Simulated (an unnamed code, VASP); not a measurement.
Two plane-wave programs on K

File POSCAR:

```
K
1.0
    7.8497324463      0.0000000000      0.0000000000
   -3.9248662232      6.7980677114      0.0000000000
    0.0000000000      0.0000000000      4.6655944013
K
3
Direct
    1.0000000000      1.0000000000      1.0000000000
    0.3333333333      0.6666666667      0.5000000000
    0.6666666667      0.3333333333      0.5000000000
```

The input INCAR.step1:

```
SYSTEM = K
ALGO = Normal
EDIFF = 1E-5
ENCUT = 550
GGA = PE
GGA_COMPAT = .False.
ISMEAR = -1
LASPH = .True.
LCHARG = .False.
LREAL = .False.
LWAVE = .True.
NBANDS = 20
NELM = 120
PREC = Accurate
SIGMA = 0.1
```

INCAR.step2

```
SYSTEM = K
ALGO = Normal
EDIFF = 1E-6
ENCUT = 550
GGA_COMPAT = .False.
ISIF = 2
ISMEAR = -1
ISTART = 1
LASPH = .True.
LCHARG = .False.
LMIXTAU = .True.
LREAL = .False.
LWAVE = .False.
METAGGA = R2SCAN
NBANDS = 20
NELM = 120
PREC = Accurate
SIGMA = 0.1
```

The input KPOINTS:

```
k-points
0
Gamma
  6 6 8
  0 0 0
```

Input for the unnamed code:

```yaml
crystal:
  lattice:
    - [7.8497324463, 0.0, 0.0]
    - [-3.9248662232, 6.7980677114, 0.0]
    - [0.0, 0.0, 4.6655944013]
  atoms:
    - { symbol: K, position: [1.0, 1.0, 1.0] }
    - { symbol: K, position: [0.3333333333, 0.6666666667, 0.5] }
    - { symbol: K, position: [0.6666666667, 0.3333333333, 0.5] }
hamiltonian:
  xc: r2scan
  pseudopotentials:
    kind: paw
    paw:
      K: "pseudopotentials/K.paw"
basis:
  ecutwfc: 500
  fft_grid_basis: typed
kpoints:
  mp_grid: { grid: [6, 6, 8], shift: [0, 0, 0] }
magnetization:
  spin_polarized: false
scf:
  occupations: { method: fermi_dirac, width: 0.1 }
  lower_state_search: "off"
output:
  stress: true
```

Alike in both runs: task single point; functional r2SCAN; k mesh 6 × 6 × 8; occupations fermi-dirac, width 0.1 eV; no spin polarisation.

```csv
,VASP,unnamed code
version,VASP 6.6.1,unnamed code
potentials or method,"VASP PAW PBE potentials, release 64 (K_sv)","plane waves (500 eV) with PAW, scalar-relativistic"
plane-wave cutoff (eV),550,500
valence electrons in the cell,27,27
```

```tsv
	VASP	unnamed code	unnamed code less VASP
pressure (GPa)	-0.2	-0.2	+0.01
```

VASP's potentials were made for PBE, not for r2SCAN. The functional is the same, so the differences come from potentials, cutoffs and numerics.

Run times:

|  | unnamed code | VASP |
| --- | --- | --- |
| wall time | 29 s | not given |
| run on | 1 thread | 1 core |
| processor | Intel Xeon Platinum 8259CL (Skylake/Cascade Lake) | Intel Xeon Platinum 8488C (Sapphire Rapids) |
| launch command | `dft run input.yaml --threads 1 --pin off --max-ram 3584MiB --backend cpu --events-out ev --progress --plain --runs-dir out` | `mpirun -np 1 vasp_std > vasp.out` |

Each run was timed once on a host shared with other jobs, which can slow it. A run may also have computed things that aren't shown. The unnamed code was a development build.
